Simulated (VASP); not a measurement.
Write the native input for VASP 6.6.1 that does the following.

- Task: single point
- Functional: PBEsol
- Potentials or basis: VASP PAW PBE potentials, release 64 (Cd, S, Se)
- Cutoff: 400 eV
- k mesh: 6 × 6 × 2
- Occupations: fermi-dirac, width 0.05 eV
- Spin: no spin polarisation
- Dipole correction: no
- Further INCAR settings: ALGO = Normal; EDIFF = 1e-06; NBANDS = 46

The structure of Cd4SeS3 lies in POSCAR:

```
Cd4SeS3
1.0
    4.1235010000      0.0000000000      0.0000000000
   -2.0617510000      3.5710570000      0.0000000000
    0.0000000000      0.0000000000     13.6757550000
Cd S Se
4 3 1
Direct
    0.6666670000      0.3333330000      0.2452470000
    0.6666670000      0.3333330000      0.7359420000
    0.3333330000      0.6666670000      0.4905950000
    0.3333330000      0.6666670000      0.9858900000
    0.3333330000      0.6666670000      0.1846020000
    0.3333330000      0.6666670000      0.6752970000
    0.6666670000      0.3333330000      0.4299500000
    0.6666670000      0.3333330000      0.9206450000
```

One way to write it, as run:

INCAR

```
  PREC = Accurate
  ENCUT = 400
  EDIFF = 1E-6
  ISMEAR = -1
  SIGMA = 0.05
  LREAL = False
  LASPH = True
  NELM = 120
  ALGO = Normal
  ISIF = 2
  LWAVE = False
  LCHARG = False
  GGA = PS
  NBANDS = 46
  GGA_COMPAT = False
```

KPOINTS

```
Automatic mesh
0
Gamma
  6 6 2
```

Potentials or basis: VASP PAW PBE potentials, release 64 (Cd, S, Se).

Command:

```console
$ cat potpaw_PBE.64/Cd/POTCAR potpaw_PBE.64/S/POTCAR potpaw_PBE.64/Se/POTCAR > POTCAR
$ mpirun -np 1 vasp_std > vasp.out
```

Results of the run:

The pressure is 1.2 GPa. The largest force is 1.120 eV/Å. The band gap on the k mesh is 0.93 eV.

Caveat: the PAW data sets were made with another functional, which shifts forces and pressure a little.

Wall time 81 s on 1 thread of Intel(R) Xeon(R) Processor (Emerald Rapids), on a shared host, peak memory 0.29 GiB.
